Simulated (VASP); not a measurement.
Input of a VASP 6.6.1 run:

The input INCAR:

```
PREC     = Accurate       # precision mode
ENCUT    = 500            # plane-wave cutoff, eV
EDIFF    = 1E-6           # SCF threshold, eV
ISMEAR   = 0              # smearing method
SIGMA    = 0.2            # smearing width, eV
LREAL    = F              # projectors in reciprocal space
LASPH    = T              # aspherical terms in the spheres
NELM     = 120            # most SCF steps
ALGO     = Normal         # electronic algorithm
ISIF     = 2              # what is computed and relaxed
LWAVE    = F              # write WAVECAR
LCHARG   = T              # write CHGCAR
GGA      = PE             # functional
LELF     = T              # ELF
LVHAR    = T            
NBANDS   = 14             # bands
GGA_COMPAT= F
```

File KPOINTS:

```
regular mesh
0
Gamma
  8 8 8
```

Contents of POSCAR:

```
Si2P
1.0
    1.6801495939      0.9700348190      4.7693469376
   -1.6801495939      0.9700348190      4.7693469376
    0.0000000000     -1.9400696420      4.7693469368
Si P
2 1
Direct
    0.5598394332      0.5598394332      0.5598394332
    0.7753022795      0.7753022795      0.7753022795
    0.3311912673      0.3311912673      0.3311912673
```

Potentials or basis: VASP PAW PBE potentials, release 64 (Si, P).

Launch:

```bash
$ cat potpaw_PBE.64/Si/POTCAR potpaw_PBE.64/P/POTCAR > POTCAR
$ mpirun -np 1 vasp_std > vasp.out
```

Problem. Predict the largest force.

Solution. 0.078 eV/Å.

Problem. What does it give for the pressure?

Solution. 0.0 GPa.

Forces in eV/Å, atoms in the order of the input:
```
Si   0.000  0.000  0.011
Si   0.000  0.000  0.067
P    0.000  0.000 -0.078
```

Caveat: an odd number of electrons without spin polarisation forces a metal; a magnetic or distorted state may lie lower.

The PBE single point behind this (3 atoms in its input) took 66 s of wall time on one MPI rank of Intel Xeon 8481C. The host was shared, so the time is rough.
